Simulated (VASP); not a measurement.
Input of a VASP 6.6.1 run:

Contents of INCAR:

```
PREC     = Accurate       # precision mode
ENCUT    = 520            # plane-wave cutoff, eV
EDIFF    = 1E-6           # SCF threshold, eV
ISMEAR   = -1             # smearing method
SIGMA    = 0.05           # smearing width, eV
LREAL    = False          # projectors in reciprocal space
LASPH    = True           # aspherical terms in the spheres
NELM     = 120            # most SCF steps
ALGO     = Normal         # electronic algorithm
ISIF     = 2              # what is computed and relaxed
LWAVE    = False          # write WAVECAR
LCHARG   = False          # write CHGCAR
GGA      = PS             # functional
NBANDS   = 47             # bands
GGA_COMPAT= False
```

KPOINTS

```
Automatic mesh
0
Gamma
  1 1 1
```

POSCAR

```
NaH13O7
1.0
    6.6282230000      0.0000000000      0.0000000000
    0.0000000000      6.6282230000      0.0000000000
    0.0000000000      0.0000000000      6.6282230000
O H Na
7 13 1
Direct
    0.4350487303      0.5151305259      0.3622237815
    0.0939165746      0.7425670500      0.7352951161
    0.2916467958     -0.0394977658      0.2774046679
    0.8458979126      0.3643963095      0.3087856278
    0.7040197652      0.0531665878      0.0865541187
    0.3402872836      0.3149562107      0.7398061290
    0.9838685271      0.7381616460      0.2574294800
    0.4330421593      0.6615347733      0.3880527254
    0.5802309307      0.4802946431      0.3530810596
    0.0841401987      0.7233311251      0.5861752086
    0.0220722809      0.8695090675      0.7662083789
    0.2700271249      0.0247275929      0.4067756924
    0.1651724753     -0.1353303895      0.2831075539
    0.9032888604      0.3040935708      0.4310808493
    0.9003921564      0.5201394099      0.2999295588
    0.5730796927      0.0057934080      0.1404448824
    0.7291094461      0.1854946643      0.1436735004
    0.3845827155      0.3993528884      0.6216145715
    0.4568947062      0.2492975870      0.7963522048
    0.8765396095      0.8261037687      0.2054245912
    0.2279042211      0.5853152497      0.0287256479
```

Potentials or basis: VASP PAW PBE potentials, release 64 (O, H, Na_pv).

The run is started by

```console
$ cat potpaw_PBE.64/O/POTCAR potpaw_PBE.64/H/POTCAR potpaw_PBE.64/Na_pv/POTCAR > POTCAR
$ mpirun -np 1 vasp_gam > vasp.out
```

(1) What does it give for the pressure?

(2) Estimate the largest force.

## Answers

(1) -2.0 GPa.

(2) 1.558 eV/Å.

Caveat: the k points lie up to 0.95 Å⁻¹ apart, too coarse for converged energies, forces and pressures; the atoms stand as in a frame of molecular dynamics; the PAW data sets were made with another functional, which shifts forces and pressure a little.

The PBEsol single point behind this (21 atoms in its input) needed 31 s of wall time on one MPI rank of Intel Xeon 8481C. The host was shared with other jobs.
